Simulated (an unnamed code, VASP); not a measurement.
# Ag in VASP and in the unnamed code

The input INCAR:

```
SYSTEM = Ag
PREC     = Accurate       ! precision mode
ENCUT    = 400            ! plane-wave cutoff, eV
EDIFF    = 1E-6           ! SCF threshold, eV
ISMEAR   = 1              ! smearing method
SIGMA    = 0.1            ! smearing width, eV
LREAL    = .False.        ! projectors in reciprocal space
LASPH    = .True.         ! aspherical terms in the spheres
NELM     = 120            ! most SCF steps
ALGO     = Normal         ! electronic algorithm
ISIF     = 2              ! what is computed and relaxed
LWAVE    = .False.        ! write WAVECAR
LCHARG   = .True.         ! write CHGCAR
LDIPOL   = .True.       
IDIPOL   = 3            
DIPOL    = 0.5 0.5 0.375
GGA      = PS             ! functional
IVDW     = 13             ! dispersion correction
LELF     = .True.         ! ELF
LVHAR    = .True.       
LVACPOTAV= .True.       
NBANDS   = 78             ! bands
GGA_COMPAT= .False.      
NELMDL   = -8
```

Contents of KPOINTS:

```
regular mesh
0
Gamma
  9 9 1
  0 0 0
```

File POSCAR:

```
Ag
1.0
    0.0000000284      5.6290158937      0.0000000000
   -4.8748707764     -2.8145079222      0.0000000000
    0.0000000000      0.0000000000     24.9039265911
Ag
12
Direct
    0.0000000000      0.0000000000      0.2810801732
    1.0000000000      0.5000000000      0.2810801732
    0.5000000000      1.0000000000      0.2810801732
    0.5000000000      0.5000000000      0.2810801732
    0.3331505951      0.1663954318      0.3753935188
    0.3332448366      0.6668494049      0.3753935188
    0.8333333333      0.1666666667      0.3751660197
    0.8336045682      0.6667551634      0.3753935188
    0.6689800242      0.3355942812      0.4687922373
    0.6644057188      0.8333857430      0.4687922373
    0.1666142570      0.3310199758      0.4687922373
    0.1666666667      0.8333333333      0.4691375720
```

Input for the unnamed code:

```yaml
crystal:
  lattice:
    - [2.84e-08, 5.6290158937, 0.0]
    - [-4.8748707764, -2.8145079222, 0.0]
    - [0.0, 0.0, 24.9039265911]
  atoms:
    - { symbol: Ag, position: [0.0, 0.0, 0.2810801732] }
    - { symbol: Ag, position: [1.0, 0.5, 0.2810801732] }
    - { symbol: Ag, position: [0.5, 1.0, 0.2810801732] }
    - { symbol: Ag, position: [0.5, 0.5, 0.2810801732] }
    - { symbol: Ag, position: [0.3331505951, 0.1663954318, 0.3753935188] }
    - { symbol: Ag, position: [0.3332448366, 0.6668494049, 0.3753935188] }
    - { symbol: Ag, position: [0.8333333333, 0.1666666667, 0.3751660197] }
    - { symbol: Ag, position: [0.8336045682, 0.6667551634, 0.3753935188] }
    - { symbol: Ag, position: [0.6689800242, 0.3355942812, 0.4687922373] }
    - { symbol: Ag, position: [0.6644057188, 0.833385743, 0.4687922373] }
    - { symbol: Ag, position: [0.166614257, 0.3310199758, 0.4687922373] }
    - { symbol: Ag, position: [0.1666666667, 0.8333333333, 0.469137572] }
basis:
  ecutwfc: 420
kpoints:
  mp_grid: { grid: [9, 9, 1] }
hamiltonian:
  xc: pbesol
  dispersion: d4
  pseudopotentials: { kind: paw, paw: { folder: soft_1 } }
scf:
  occupations: { method: methfessel_paxton, width: 0.1 }
  n_extra_bands: 14
  max_iter: 160
output:
  forces: true
  eigenvalues: true
  write_density: true
  write_potential: true
  elf: true
  volumetric_format: npy
efield:
  axis: 3
  dipole_correction: true
```

Alike in both runs: task single point; functional PBEsol; dispersion D4; k mesh 9 × 9 × 1; occupations methfessel-paxton of order 1, width 0.1 eV; no spin polarisation.

```csv
,VASP,unnamed code
version,VASP 6.6.1,unnamed code
potentials or method,"VASP PAW PBE potentials, release 64 (Ag)","scalar-relativistic, plane waves, PAW"
plane-wave cutoff (eV),400,420
valence electrons in the cell,132,228
```

The unnamed code gave:

```
gap on the k mesh at the Fermi level (eV) : none
rms of the force components (eV/Å)        : 0.030
```

Problem. Estimate VASP's values.

Solution. gap on the k mesh at the Fermi level (eV): none; rms of the force components (eV/Å): 0.031.

VASP's potentials were made for PBE, not for PBEsol, and the unnamed code warns of the same on its side. Atom by atom the forces differ by 0.005 eV/Å (rms over components). A gap of «none» marks a metal or a gap that the smearing closes. VASP's potentials hold 132 valence electrons a cell and the unnamed code's 228, so a difference there can come from the potentials and not from the codes. The unnamed code's warnings: xc potential rough in thin density.

How long it took:

- unnamed code: 18 s of wall time on 6 threads of an Intel Xeon 6975P-C (Granite Rapids), started by `dft run input.yaml --threads 6 --pin off --max-ram 17408MiB --backend cpu --events-out ev --progress --plain --runs-dir out`.

Each run was timed once on a shared host, so it is rough. A time includes anything else that the run computed. The unnamed code was a development build. These times show the scale of the cost.
